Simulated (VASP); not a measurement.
**BIr: single point with LDA+U**

The system is BIr.

```
CELL_PARAMETERS angstrom
2.70004 0.00000 0.00000
0.00000 2.70004 0.00000
0.00000 0.00000 2.70004
ATOMIC_POSITIONS crystal
B 0.50000 0.50000 0.50000
Ir 0.00000 0.00000 0.00000
```

```json
{
  "Program": "VASP 6.6.1",
  "Task": "single point",
  "Functional": "LDA",
  "Potentials or basis": "VASP PAW LDA potentials, release 64 (B, Ir)",
  "Cutoff": "500 eV",
  "k mesh": "10 × 10 × 10",
  "Occupations": "fermi-dirac, width 0.05 eV",
  "Spin": "no spin polarisation",
  "Hubbard terms": "Ir d U = 1.0 eV"
}
```

The pressure is -0.8 GPa and the band gap on the k mesh is zero (bands 6 and 7 overlap by 0.90 eV).

Levels at points of the mesh, in eV from the Fermi level:
```tsv
k point	band 4	band 5	band 6	band 7	band 8	band 9
(0.00, 0.00, 0.00)	-1.39	-1.39	-1.39	1.47	1.47	1.47
(0.50, 0.00, 0.00)	-5.03	-5.03	-1.07	1.10	7.22	7.22
(0.50, 0.50, 0.00)	-4.69	-3.45	-3.45	0.71	3.60	4.23
(0.50, 0.50, 0.50)	-2.89	0.87	0.87	5.45	5.45	5.45
```

Eigenvalues of the final occupation matrices:
```csv
site,spin,trace,eigenvalues
site 2 d,1,3.71,0.68 0.68 0.78 0.78 0.78
site 2 d,2,3.71,0.68 0.68 0.78 0.78 0.78
```

Wall time 8.3 s on 1 thread of Intel(R) Xeon(R) Processor (Emerald Rapids) (shared host), peak memory 0.13 GiB.

Caveat: spin-orbit coupling is left out, which moves the levels of the heavy elements; U without spin polarisation on a metal has little footing; the U is typed as a test and isn't derived for this compound.
